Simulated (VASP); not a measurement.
# Si37H17Cl4 in VASP: single point with PBE

Aim: the single point of Si37H17Cl4 with PBE.

Program: VASP 6.6.1. These are calculated values, not measurements. Logs are shortened: lines on timing, memory, paths and dates and some standing lists are left out, and cuts for length are marked.

**1. The cell of the first run**

The cell holds a slab with vacuum, 58 atoms: a = 11.519 Å, b = 11.519 Å, c = 22.869 Å, α = 90.00°, β = 90.00°, γ = 60.00°.

**2. Single point, PBE, collinear spin**

File INCAR:

```
ALGO = Normal ; EDIFF = 1E-6
ENCUT = 520 ; GGA = PE
ISIF = 2 ; ISMEAR = -1
ISPIN = 2 ; LASPH = True
LCHARG = False ; LORBIT = 11
LREAL = Auto ; LWAVE = False
MAGMOM = 0 0 0 0 0 0 0 0 0 0 0 0 0 0 0 0 0 0 0 0 0 0 0 0 0 0 0 0 0 0 0 0 0 0 0 0 0 0 0 0 0 0 0 0 0 0 0 0 0 0 0 0 0 1 0 0 0 0 ; NBANDS = 136
NELM = 150 ; PREC = Accurate
SIGMA = 0.05
```

File KPOINTS:

```
k-points
0
Gamma
  1 1 1
```

File POSCAR:

```
Si37H17Cl4
1.0
   11.5187690000      0.0000000000      0.0000000000
    5.7593850000      9.9755470000      0.0000000000
    0.0000000000      0.0000000000     22.8687650000
H Si Cl
17 37 4
Direct
    0.1111112597      0.1111117014      0.0437277658
    0.4444454901      0.1111117014      0.0437277658
    0.7777797205      0.1111117014      0.0437277658
    0.1111108082      0.4444468058      0.0437277658
    0.4444450387      0.4444468058      0.0437277658
    0.7777792691      0.4444468058      0.0437277658
    0.1111103568      0.7777819101      0.0437277658
    0.4444445872      0.7777819101      0.0437277658
    0.7777788177      0.7777819101      0.0437277658
    0.3338046370      0.0001704167      0.3480861341
    0.6660910940      0.0001303187      0.3481079980
    0.0001820267      0.3337862074      0.3480817613
    0.3333250975      0.3333351043      0.3480817613
    0.6660631587      0.3337461094      0.3480861341
    0.0002033531      0.6660186153      0.3480992524
    0.3337656283      0.6660486889      0.3480817613
    0.6666731935      0.6667804783      0.3481079980
    0.1111112597      0.1111117014      0.1093194145
    0.4444454901      0.1111117014      0.1093194145
    0.7777797205      0.1111117014      0.1093194145
    0.1111108082      0.4444468058      0.1093194145
    0.4444450387      0.4444468058      0.1093194145
    0.7777792691      0.4444468058      0.1093194145
    0.1111103568      0.7777819101      0.1093194145
    0.4444445872      0.7777819101      0.1093194145
    0.7777788177      0.7777819101      0.1093194145
   -0.1110866498      0.2221732803      0.1431078591
    0.2222261886      0.2222334274      0.1431340958
    0.5555343745      0.2222334274      0.1431340958
   -0.1113185518      0.5556587523      0.1430991136
    0.2222320924      0.5555384582      0.1431340958
    0.5556537610      0.5556587523      0.1430991136
   -0.1110879125      0.8889136606      0.1431078591
    0.2221768660      0.8889136606      0.1431078591
    0.5556524228      0.8886830968      0.1430991136
   -0.1103548603      0.2207097014      0.2470881134
    0.2221941487      0.2221933293      0.2467470368
    0.5556202062      0.2221833048      0.2467470368
   -0.1109642174      0.5554883356      0.2467295457
    0.2221833129      0.5556186543      0.2467470368
    0.5554785248      0.5554883356      0.2467295457
   -0.1103599404      0.8896454500      0.2470837406
    0.2207084229      0.8896454500      0.2470881134
    0.5554856753      0.8890339547      0.2467295457
   -0.0000086815      0.0000000000      0.2792673763
    0.3333295780     -0.0000601471      0.2798489556
    0.6667332603     -0.0000601471      0.2798664467
   -0.0000562096      0.3333250798      0.2798489556
    0.3333337790      0.3333351043      0.2798139733
    0.6667337921      0.3333250798      0.2798489556
   -0.0000570208      0.6667303557      0.2798664467
    0.3333292985      0.6667303557      0.2798489556
    0.6666675580      0.6666702087      0.2798358372
    0.8329011566      0.8375380317      0.5243177758
    0.9986071344      0.6692164349      0.4945610312
    0.8353584398      1.0033535003      0.4945391673
    0.6644547161      0.8401243561      0.4945391673
    0.8327892805      0.8375881543      0.6135617730
```

Potentials or basis: VASP PAW PBE potentials, release 64 (H, Si, Cl).

Started as:

```sh
> cat potpaw_PBE.64/H/POTCAR potpaw_PBE.64/Si/POTCAR potpaw_PBE.64/Cl/POTCAR > POTCAR
> mpirun -np 1 vasp_gam > vasp.out
```

OUTCAR:

```text
EDIFF = 1E-6
   ENCUT = 520
   GGA = PE
   ISIF = 2
   ISMEAR = -1
   ISPIN = 2
   LASPH = True
   LORBIT = 11
   LREAL = Auto
   NELM = 150
   PREC = Accurate

 ion  position               nearest neighbor table
   1  0.111  0.111  0.044-  18 1.50
   2  0.444  0.111  0.044-  19 1.50
   3  0.778  0.111  0.044-  20 1.50
   4  0.111  0.444  0.044-  21 1.50
   5  0.444  0.444  0.044-  22 1.50
   6  0.778  0.444  0.044-  23 1.50
[... 9 lines left out ...]
  16  0.334  0.666  0.348-  52 1.56
  17  0.667  0.667  0.348-  53 1.56
[... 25 lines left out ...]
  43  0.221  0.890  0.247-  45 2.32  52 2.35  46 2.35  34 2.38
  44  0.555  0.889  0.247-  46 2.34  47 2.34  53 2.34  35 2.37
  45  1.000  0.000  0.279-  42 2.32  36 2.32  43 2.32
  46  0.333  1.000  0.280-  10 1.56  44 2.34  37 2.34  43 2.35
  47  0.667  1.000  0.280-  11 1.56  44 2.34  38 2.34  42 2.35
  48  1.000  0.333  0.280-  12 1.56  39 2.34  37 2.34  36 2.35
  49  0.333  0.333  0.280-  13 1.56  37 2.34  40 2.34  38 2.34
  50  0.667  0.333  0.280-  14 1.56  41 2.34  38 2.34  36 2.35
  51  1.000  0.667  0.280-  15 1.56  39 2.34  40 2.34  42 2.35
  52  0.333  0.667  0.280-  16 1.56  41 2.34  40 2.34  43 2.35
  53  0.667  0.667  0.280-  17 1.56  44 2.34  39 2.34  41 2.34
  54  0.833  0.838  0.524-  55 2.04  58 2.04  56 2.04  57 2.04
  55  0.999  0.669  0.495-  54 2.04
  56  0.835  0.003  0.495-  54 2.04
  57  0.664  0.840  0.495-  54 2.04
  58  0.833  0.838  0.614-  54 2.04

  LATTYP: Found a hexagonal cell.
 ALAT       =    11.5187696186
 C/A-ratio  =     1.9853478937

  Lattice vectors:

 A1 = (  -5.7593850000,  -9.9755470000,   0.0000000000)
 A2 = (  11.5187690000,   0.0000000000,   0.0000000000)
 A3 = (   0.0000000000,   0.0000000000,  22.8687650000)

Analysis of symmetry for initial positions (statically):
=====================================================================
 Subroutine PRICEL returns:
 Original cell was already a primitive cell.

 Routine SETGRP: Setting up the symmetry group for a
 hexagonal supercell.

 Subroutine GETGRP returns: Found  1 space group operations
 (whereof  1 operations were pure point group operations)
 out of a pool of 24 trial point group operations.

The static configuration has the point symmetry C_1 .

Analysis of symmetry for dynamics (positions and initial velocities):
=====================================================================
 Subroutine PRICEL returns:
 Original cell was already a primitive cell.
[... 247 lines left out ...]

 number of electron     193.0000015 magnetization       0.9964549

 Free energy of the ion-electron system (eV)
  ---------------------------------------------------
  ext. energy  EPLUGINS =         0.00000000
  ---------------------------------------------------
  free energy    TOTEN  =      -263.23837008 eV

  energy without entropy =     -263.23546179  energy(sigma->0) =     -263.23691594

 E-fermi :  -1.1641     XC(G=0):  -3.9826

 val. band max:       -1.5032773356   @ k =   0.0000   0.0000   0.0000
 cond. band min:      -0.8887034938   @ k =   0.0000   0.0000   0.0000
 fundamental gap:      0.6145738419
 Fermi energy:        -1.1641076677

 spin component 1

 k-point     1 :       0.0000    0.0000    0.0000
  band No.  band energies     occupation
      1     -18.9839      1.00000
      2     -17.8482      1.00000
      3     -17.8463      1.00000
      4     -17.8367      1.00000
      5     -12.7620      1.00000
      6     -11.6877      1.00000
[... 100 lines left out ...]
    107       0.8860      0.00000
    108       0.8953      0.00000
 Fermi energy:        -1.1641076677

 spin component 2

 k-point     1 :       0.0000    0.0000    0.0000
  band No.  band energies     occupation
      1     -18.9838      1.00000
      2     -17.8481      1.00000
      3     -17.8459      1.00000
      4     -17.8366      1.00000
      5     -12.7425      1.00000
      6     -11.6747      1.00000
[... 100 lines left out ...]
    107       0.8934      0.00000
    108       0.9050      0.00000
 [bands above 108 left out]

------------------------ aborting loop because EDIFF is reached ----------------------------------------

  FORCE on cell =-STRESS in cart. coord.  units (eV):
  Direction    XX          YY          ZZ          XY          YZ          ZX
  --------------------------------------------------------------------------------------
  -------------------------------------------------------------------------------------
  Total       19.3124935     19.3423198    -15.7841690     -0.0011925      0.0076940     -0.0196084
  in kB       11.7750682     11.7932537     -9.6238048     -0.0007271      0.0046912     -0.0119555
  external PRESSURE =       4.6481724 kB  Pullay stress =       0.0000000 kB

 VOLUME and BASIS-vectors are now :
 -----------------------------------------------------------------------------
  energy-cutoff  :      520.00
  volume of cell :     2627.76
      direct lattice vectors                 reciprocal lattice vectors
    11.518769000  0.000000000  0.000000000     0.086814832 -0.050122569  0.000000000
     5.759385000  9.975547000  0.000000000     0.000000000  0.100245129  0.000000000
     0.000000000  0.000000000 22.868765000     0.000000000  0.000000000  0.043727766

 POSITION                                       TOTAL-FORCE (eV/Angst)
 -----------------------------------------------------------------------------------
      1.91980      1.10840      1.00000        -0.004864     -0.002790     -0.039810
      5.75940      1.10840      1.00000         0.000016      0.001037     -0.041322
      9.59900      1.10840      1.00000         0.005003     -0.002560     -0.039944
      3.83960      4.43360      1.00000         0.000773     -0.000601     -0.041306
      7.67920      4.43360      1.00000        -0.000414     -0.000396     -0.041447
     11.51880      4.43360      1.00000        -0.000252     -0.001868     -0.044190
[... 50 lines left out ...]
     12.49230      8.38070     11.30950         0.140332     -0.003052      0.046070
     14.41670      8.35540     14.03140         0.001623      0.000210     -0.123163
 -----------------------------------------------------------------------------------
    total drift:                               -0.002694     -0.001293     -0.014035

  FREE ENERGIE OF THE ION-ELECTRON SYSTEM (eV)
  ---------------------------------------------------
  free  energy   TOTEN  =      -263.2383700831 eV

  energy  without entropy=     -263.2354617915  energy(sigma->0) =     -263.23691594

 total charge

# of ion       s       p       d       tot
------------------------------------------
    1        0.558   0.014   0.000   0.572
    2        0.558   0.014   0.000   0.572
    3        0.558   0.014   0.000   0.572
    4        0.558   0.014   0.000   0.572
    5        0.558   0.014   0.000   0.572
    6        0.558   0.014   0.000   0.572
[... 50 lines left out ...]
   57        1.605   3.539   0.000   5.144
   58        1.605   3.540   0.000   5.145
--------------------------------------------------
tot         42.592  50.381   0.000  92.973

 magnetization (x)

# of ion       s       p       d       tot
------------------------------------------
    1        0.001  -0.000   0.000   0.001
    2       -0.000   0.000   0.000  -0.000
    3        0.001  -0.000   0.000   0.001
    4       -0.000   0.000   0.000  -0.000
    5       -0.000   0.000   0.000  -0.000
    6        0.001   0.000   0.000   0.001
[... 50 lines left out ...]
   57        0.000   0.000   0.000   0.000
   58        0.000   0.000   0.000   0.000
--------------------------------------------------
tot          0.067   0.267   0.000   0.334
```

Run time: 44 min. Hardware: 1 thread of Intel Xeon Platinum 8259CL at 2.50GHz (Skylake/Cascade Lake), shared host; peak memory 3.5 GiB.

What came out:

| Quantity | Value |
| --- | --- |
| Free energy | -263.2384 eV |
| Largest force | 0.807 eV/Å |
| Band gap on the k mesh | 0.61 eV |
| Net moment | 1.00 μB per cell |
| Site moments | H +0.00, -0.00 (each value once); Si -0.00, +0.00, +0.01, +0.02, +0.23 (each value once); Cl +0.00 μB |
| Valence electrons inside the program's atomic spheres | H 0.57, 0.55 (each value once); Si 1.72, 1.70, 1.71, 1.68, 1.51 (each value once); Cl 5.14 |

Forces in eV/Å, atoms in the order of the input:
```
H   -0.005 -0.003 -0.040
H    0.000  0.001 -0.041
H    0.005 -0.003 -0.040
H    0.001 -0.001 -0.041
H    0.000  0.000 -0.041
H    0.000 -0.002 -0.044
H    0.000  0.006 -0.040
H   -0.002  0.001 -0.044
H    0.002  0.001 -0.044
H   -0.006 -0.003 -0.799
H    0.006 -0.002 -0.802
H   -0.005 -0.004 -0.799
H    0.000  0.000 -0.807
H    0.006 -0.004 -0.799
H    0.001  0.006 -0.806
H    0.000  0.007 -0.799
H   -0.001 -0.001 -0.806
Si   0.003  0.002  0.219
Si  -0.001 -0.015  0.197
Si  -0.004  0.002  0.219
Si  -0.013  0.008  0.197
Si   0.012  0.007  0.196
Si   0.000  0.038  0.183
Si   0.000 -0.004  0.219
Si   0.032 -0.019  0.183
Si  -0.034 -0.019  0.184
Si   0.000 -0.034  0.033
Si   0.000 -0.001  0.023
Si   0.002  0.000  0.023
Si   0.023 -0.013  0.025
Si   0.001  0.001  0.024
Si  -0.022 -0.013  0.024
Si   0.031  0.018  0.033
Si  -0.030  0.018  0.033
Si   0.001  0.027  0.025
Si   0.001  0.152 -0.086
Si   0.001  0.001 -0.113
Si  -0.002  0.000 -0.113
Si  -0.029  0.018 -0.133
Si  -0.001 -0.001 -0.115
Si   0.031  0.017 -0.132
Si  -0.133 -0.078 -0.085
Si   0.132 -0.076 -0.086
Si   0.001 -0.034 -0.134
Si  -0.001  0.000 -0.225
Si  -0.019  0.020  0.748
Si   0.020  0.020  0.751
Si   0.008 -0.026  0.748
Si   0.001  0.001  0.746
Si  -0.009 -0.028  0.748
Si   0.028  0.007  0.747
Si  -0.029  0.007  0.748
Si   0.000  0.001  0.743
Si  -0.029  0.004 -0.014
Cl  -0.055  0.102  0.049
Cl  -0.060 -0.104  0.041
Cl   0.140 -0.003  0.046
Cl   0.002  0.000 -0.123
```

Caveat: the k points lie up to 0.63 Å⁻¹ apart; there is no dipole correction, which matters where the two faces differ.
